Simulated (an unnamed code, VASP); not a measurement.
**InAs: VASP beside the unnamed code**

The input INCAR:

```
SYSTEM = InAs
ALGO = Normal
EDIFF = 1E-6
ENCUT = 500
GGA = PE
GGA_COMPAT = .FALSE.
ISIF = 2
ISMEAR = -1
ISPIN = 2
LASPH = .TRUE.
LCHARG = .TRUE.
LELF = .TRUE.
LORBIT = 11
LREAL = .FALSE.
LVHAR = .TRUE.
LWAVE = .FALSE.
MAGMOM = 0 0.06
NBANDS = 20
NELM = 200
PREC = Accurate
SIGMA = 0.02
```

File KPOINTS:

```
k-points
0
G
  6 6 6
  0 0 0
```

Contents of POSCAR:

```
InAs
1.0
    0.0000000000      2.8414337288      2.8414337288
    2.8414337288      0.0000000000      2.8414337288
    2.8414337288      2.8414337288      0.0000000000
In As
1 1
Direct
    0.0000000000      0.0000000000      0.0000000000
    0.5000000000      0.5000000000      0.5000000000
```

Input for the unnamed code:

```yaml
crystal:
  lattice:
    - [0.0, 2.8414337288, 2.8414337288]
    - [2.8414337288, 0.0, 2.8414337288]
    - [2.8414337288, 2.8414337288, 0.0]
  atoms:
    - { symbol: In, position: [0.0, 0.0, 0.0] }
    - { symbol: As, position: [0.5, 0.5, 0.5] }
kpoints:
  mp_grid: { grid: [6, 6, 6] }
hamiltonian:
  xc: pbe
scf:
  occupations: { method: fermi_dirac, width: 0.02 }
  n_extra_bands: 4
  max_iter: 85
output:
  forces: true
  stress: true
  eigenvalues: true
magnetization:
  spin_polarized: true
  initial_magnetization: 0.5
```

Alike in both runs: task single point; functional PBE; k mesh 6 × 6 × 6; occupations fermi-dirac, width 0.02 eV; collinear spin.

|  | VASP | unnamed code |
| --- | --- | --- |
| version | VASP 6.6.1 | unnamed code |
| potentials or method | VASP PAW PBE potentials, release 64 (In_d, As) | plane waves |
| plane-wave cutoff (eV) | 500 | 420 |
| valence electrons in the cell | 18 | 28 |

```tsv
	VASP	unnamed code	unnamed code less VASP
gap on the k mesh at the Fermi level (eV)	none	none	-
pressure (GPa)	2.7	2.5	-0.18
net moment per atom (μB)	0.04	0.04	+0.003
size of the moment on the site where the two differ most (μB)	0.04	0.06	+0.015
```

Site moments also hang on the region over which each program counts them. A gap of «none» marks a metal or a gap that the smearing closes. VASP's potentials hold 18 valence electrons a cell and the unnamed code's 28, so a difference there can come from the potentials and not from the codes. The unnamed code's warnings: moment headroom below auto.

How long it took:

|  | VASP | unnamed code |
| --- | --- | --- |
| wall time | not given | 2.1 s |
| run on | 1 core | 4 threads |
| processor | Intel Xeon 8259CL | Arm Neoverse N1 |
| launch command | `mpirun -np 1 vasp_std > vasp.out` | `dft run input.yaml --threads 4 --pin off --max-ram 3686MiB --backend cpu --events-out ev --progress --plain --runs-dir out` |

Each time is that of a single run on a host shared with other jobs, which can slow it. A time includes anything else that the run computed. The unnamed code was a development build. These times show the scale of the cost.
